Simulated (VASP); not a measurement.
A run of VASP 6.6.1:

INCAR

```
SYSTEM = Rb3Pt
  PREC = Accurate
  ENCUT = 500
  EDIFF = 1E-7
  ISMEAR = 1
  SIGMA = 0.05
  LREAL = .False.
  LASPH = .True.
  NELM = 120
  ALGO = Normal
  ISIF = 3
  LWAVE = .False.
  LCHARG = .False.
  GGA = PE
  IBRION = 2
  NSW = 80
  EDIFFG = -0.03
  GGA_COMPAT = .False.
  NELMIN = 4
```

The input KPOINTS:

```
regular mesh
0
Gamma
  5 5 5
  0 0 0
```

File POSCAR:

```
Rb3Pt
1.0
    0.0000000000      4.3650000000      4.3650000000
    4.3650000000      0.0000000000      4.3650000000
    4.3650000000      4.3650000000      0.0000000000
Pt Rb
1 3
Direct
    0.0000000000      0.0000000000      0.0000000000
    0.5000000000      0.5000000000      0.5000000000
    0.2500000000      0.2500000000      0.2500000000
    0.7500000000      0.7500000000      0.7500000000
```

Potentials or basis: VASP PAW PBE potentials, release 64 (Pt, Rb_sv).

Launch:

```sh
$ cat potpaw_PBE.64/Pt/POTCAR potpaw_PBE.64/Rb_sv/POTCAR > POTCAR
$ mpirun -np 1 vasp_std > vasp.out
```

Hardware: 1 thread of AMD EPYC 7R43 64-Core Processor (Zen 3), with other jobs on the host.

Q: Estimate the wall time of this run.

A: Run time: 2.3 min on 1 thread of AMD EPYC 7R43 64-Core Processor (Zen 3), with other jobs on the host, peak memory 0.3 GiB. Counts: scf iterations 36, k points 10, ion steps 3.
